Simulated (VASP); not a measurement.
Input of a VASP 6.6.1 run:

File INCAR:

```
SYSTEM = CoO
PREC = Accurate
ENCUT = 520
EDIFF = 1E-6
ISMEAR = 0
SIGMA = 0.01
LREAL = .FALSE.
LASPH = .TRUE.
NELM = 150
ALGO = Normal
ISIF = 2
LWAVE = .FALSE.
LCHARG = .FALSE.
ISPIN = 2
MAGMOM = 2.84 0.26
LORBIT = 11
LMAXMIX = 4
LDAU = .TRUE.
LDAUTYPE = 2
LDAUL = 2 -1
LDAUU = 3.32 0
LDAUJ = 0 0
LDAUPRINT = 1
GGA = PE
NBANDS = 18
```

Contents of KPOINTS:

```
Automatic mesh
0
G
  16 16 16
  0 0 0
```

POSCAR

```
CoO
1.0
   -1.4988479161      1.4988479161      2.2653714387
    1.4988479161     -1.4988479161      2.2653714387
    1.4988479161      1.4988479161     -2.2653714387
Co O
1 1
Direct
    0.0000000000      0.0000000000      0.0000000000
    0.5000000000      0.5000000000      0.0000000000
```

Potentials or basis: VASP PAW PBE potentials, release 64 (Co, O).

Command:

```console
$ cat potpaw_PBE.64/Co/POTCAR potpaw_PBE.64/O/POTCAR > POTCAR
$ mpirun -np 1 vasp_std > vasp.out
```

What does it give for the site moments?

Co +2.74; O +0.21 μB.

What does it give for the net moment?

3.00 μB per cell.

What does it give for the band gap on the k mesh?

0.12 eV (least direct gap 1.04 eV).

Stress tensor (GPa, compression positive):
```
-3.67  0.00  0.00
 0.00 -3.67  0.00
 0.00  0.00 -2.67
```

Caveat: the cell stands under tension; a cell with one magnetic atom can't hold antiferromagnetic order, which such compounds often take. A k mesh can miss the band edges.

Timing: the PBE+U single point behind this (2 atoms in its input) needed 5.2 min on one MPI rank of Intel Xeon Platinum 8259CL (Skylake/Cascade Lake). The host was shared, so the time is rough.
